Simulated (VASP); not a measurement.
Runs of VASP 6.6.1 on TaAlMo3. The structure is that of space group Pm-3m (No. 221), or close to it. The cells are those of the table. The cell was generated, and may not be a known phase.

```csv
task,cell,k mesh,cutoff (eV),gap on the mesh (eV),pressure (GPa),relaxed volume (Å³/atom)
single point,"a = 4.510 Å, 5 atoms",4 × 4 × 4,520,none,0.3,-
relaxation of cell and atoms,"relaxed from a = 4.272 Å, 5 atoms",4 × 4 × 4,600,none,0.0,(a)
relaxation of cell and atoms,"relaxed from a = 4.510 Å, 5 atoms",8 × 8 × 8,600,none,0.0,18.37
single point,"a = 4.511 Å, 5 atoms",8 × 8 × 8,520,none,0.2,-
```

Alike in all rows: level PBE; potentials or basis VASP PAW PBE potentials, release 64 (Ta_pv, Al, Mo_sv); no spin polarisation; smearing gaussian 0.1 eV.

Fill in the values left out.

(a) 18.38.

Caveats: some runs use coarse meshes; spin-orbit coupling is left out, which moves the levels of the heavy elements; the volume moved by over 15 % at a fixed basis, so the end points are rough (at least some runs).

A k mesh can miss the band edges, and the runs leave out spin-orbit coupling on Mo, Ta.

A gap of «none» marks levels without a gap at the run's occupations.

Wall times with 5 atoms in the input: PBE single point (2 runs), 38 s to 2.1 min each; PBE cell relaxation (2 runs), 2 to 3.3 min each. They ran on one MPI rank of Intel Xeon Platinum 8488C (Sapphire Rapids). Launch command: `mpirun -np 1 vasp_std > vasp.out`. The times give a sense of scale, and aren't a controlled comparison. The hosts were shared, so the times are rough.
